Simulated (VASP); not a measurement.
Here is a VASP 6.6.1 calculation.

The input INCAR:

```
SYSTEM = ZnS
  PREC = Accurate
  ENCUT = 520
  EDIFF = 1E-8
  ISMEAR = 0
  SIGMA = 0.01
  LREAL = .FALSE.
  LASPH = .TRUE.
  NELM = 100
  ALGO = Normal
  ISIF = 2
  LWAVE = .FALSE.
  LCHARG = .FALSE.
  GGA = PE
  NBANDS = 16
  IBRION = 8
  NSW = 1
  LEPSILON = .TRUE.
```

Contents of KPOINTS:

```
regular mesh
0
G
  10 10 10
  0 0 0
```

Contents of POSCAR:

```
ZnS
1.0
    0.0000000000      2.7034307514      2.7034307514
    2.7034307514      0.0000000000      2.7034307514
    2.7034307514      2.7034307514      0.0000000000
Zn S
1 1
Direct
    0.0000000000      0.0000000000      0.0000000000
    0.7500000000      0.7500000000      0.7500000000
```

Potentials or basis: VASP PAW PBE potentials, release 64 (Zn, S).

The run is started by

```bash
$ cat potpaw_PBE.64/Zn/POTCAR potpaw_PBE.64/S/POTCAR > POTCAR
$ mpirun -np 1 vasp_std > vasp.out
```

(1) What does it give for the electronic dielectric tensor (diagonal)?

(2) Estimate the Born charges (mean of the diagonal).

(3) Estimate the highest phonon frequency at Γ, LO-TO splitting left out.

Results:

(1) 5.93.

(2) Zn +2.01; S -2.01 e.

(3) 270 cm⁻¹.

Caveat: the cell stands under pressure or tension, which shifts response properties.

Timing: the PBE phonon run behind this took 13 min on one MPI rank of Intel Xeon Platinum 8259CL (Skylake/Cascade Lake). The host was shared with other jobs, which can slow a run.
